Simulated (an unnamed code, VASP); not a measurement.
## Two plane-wave programs on GaAs

```
Ga As
1.0
     0.01521    2.81409    2.79262
     2.81409    0.01521    2.79262
     2.82930    2.82930    0.00000
Ga As
1 1
Direct
  0.00087 0.00087 0.99913
  0.24913 0.24913 0.25087
```

Change from the starting cell: strained cell.

Alike in both runs: task relaxation of the atoms; functional LDA; k mesh 10 × 10 × 10; occupations gaussian, width 0.01 eV; no spin polarisation.

|  | VASP | unnamed code |
| --- | --- | --- |
| version | VASP 6.6.1 | unnamed code |
| potentials or method | VASP PAW LDA potentials, release 64 (Ga_d, As) | scalar-relativistic, plane waves, PAW |
| plane-wave cutoff (eV) | 450 | 420 |
| valence electrons in the cell | 18 | 28 |

```tsv
	VASP	unnamed code	unnamed code less VASP
gap on the k mesh at the Fermi level, each at its own relaxed structure (eV)	0.46	0.41	-0.048
```

LDA's correlation is that of Perdew and Zunger in VASP and of Perdew and Wang (1992) in the unnamed code. VASP's potentials hold 18 valence electrons a cell and the unnamed code's 28, so a difference there can come from the potentials and not from the codes. The unnamed code's warnings: stress scf threshold loose.

How long it took:

- unnamed code: 18 s of wall time on 4 threads of an Arm Neoverse N1, started by `dft run input.yaml --threads 4 --pin off --max-ram 8192MiB --backend cpu --events-out ev --progress --plain --runs-dir out`.

Each time is that of a single run on a host shared with other jobs, which can slow it. The unnamed code's time covers its whole relaxation, of 3 steps. The unnamed code was a development build. These times show the scale of the cost.
